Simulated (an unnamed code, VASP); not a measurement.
## Ga2O3 in VASP and in the unnamed code

INCAR

```
SYSTEM = Ga2O3
PREC = Accurate ; ENCUT = 520
EDIFF = 1E-7 ; ISMEAR = 0
SIGMA = 0.1 ; LREAL = .False.
LASPH = .True. ; NELM = 150
ALGO = Normal ; ISIF = 2
LWAVE = .False. ; LCHARG = .True.
ISPIN = 2 ; MAGMOM = 0 0 1 1 1
LORBIT = 11 ; GGA = PE
LELF = .True. ; LVHAR = .True.
NBANDS = 34
```

The input KPOINTS:

```
Automatic mesh
0
Gamma
  6 6 4
  0 0 0
```

The input POSCAR:

```
Ga2O3
1.0
    3.1910990100      0.0000000000      0.0000000000
   -1.5955495000      2.7635728100      0.0000000000
    0.0000000000      0.0000000000      6.9951191000
Ga O
2 3
Direct
    0.0000000000      0.0000000000      0.6949416400
    0.0000000000      0.0000000000      0.3050583600
    0.3333333300      0.6666666700      0.6736044100
    0.3333333300      0.6666666700      0.3263955900
    0.0000000000      0.0000000000      0.0000000000
```

Input for the unnamed code:

```yaml
crystal:
  lattice:
    - [3.19109901, 0.0, 0.0]
    - [-1.5955495, 2.76357281, 0.0]
    - [0.0, 0.0, 6.9951191]
  atoms:
    - { symbol: Ga, position: [0.0, 0.0, 0.69494164] }
    - { symbol: Ga, position: [0.0, 0.0, 0.30505836] }
    - { symbol: O, position: [0.33333333, 0.66666667, 0.67360441], spin: 1.0 }
    - { symbol: O, position: [0.33333333, 0.66666667, 0.32639559], spin: 1.0 }
    - { symbol: O, position: [0.0, 0.0, 0.0], spin: 1.0 }
basis:
  ecutwfc: 420
kpoints:
  mp_grid: { grid: [6, 6, 4] }
hamiltonian:
  xc: pbe
scf:
  occupations: { method: gaussian, width: 0.1 }
  lower_state_search: "off"
output:
  forces: true
  stress: true
  eigenvalues: true
  populations: true
magnetization:
  spin_polarized: true
```

Alike in both runs: task single point; functional PBE; k mesh 6 × 6 × 4; occupations gaussian, width 0.1 eV; collinear spin.

|  | VASP | unnamed code |
| --- | --- | --- |
| version | VASP 6.6.1 | unnamed code |
| potentials or method | VASP PAW PBE potentials, release 64 (Ga_d, O) | scalar-relativistic, plane waves, PAW |
| plane-wave cutoff (eV) | 520 | 420 |
| valence electrons in the cell | 44 | 44 |

```tsv
	VASP	unnamed code	unnamed code less VASP
gap on the k mesh at the Fermi level (eV)	none	none	-
pressure (GPa)	8.2	7.8	-0.43
traceless stress, the component that is largest in VASP (GPa)	-16.13	-16.05	+0.078
rms of the force components (eV/Å)	1.698	1.717	+0.0185
net moment per atom (μB)	0.08	0.08	-0.001
size of the moment on the site where the two differ most (μB)	0.49	0.54	+0.049
```

Site moments also hang on the region over which each program counts them. Atom by atom the forces differ by 0.019 eV/Å (rms over components). A gap of «none» marks a metal or a gap that the smearing closes.

The k mesh is coarse, so the values compare programs but aren't converged.

Run times:

- unnamed code: 13 s of wall time on 1 thread of an Intel Xeon Platinum 8259CL (Skylake/Cascade Lake), started by `dft run input.yaml --threads 1 --pin off --max-ram 2560MiB --backend cpu --events-out ev --progress --plain --runs-dir out`.

Each run was timed once on a shared host, so it is rough. A run may also have computed things that aren't shown. The unnamed code was a development build.
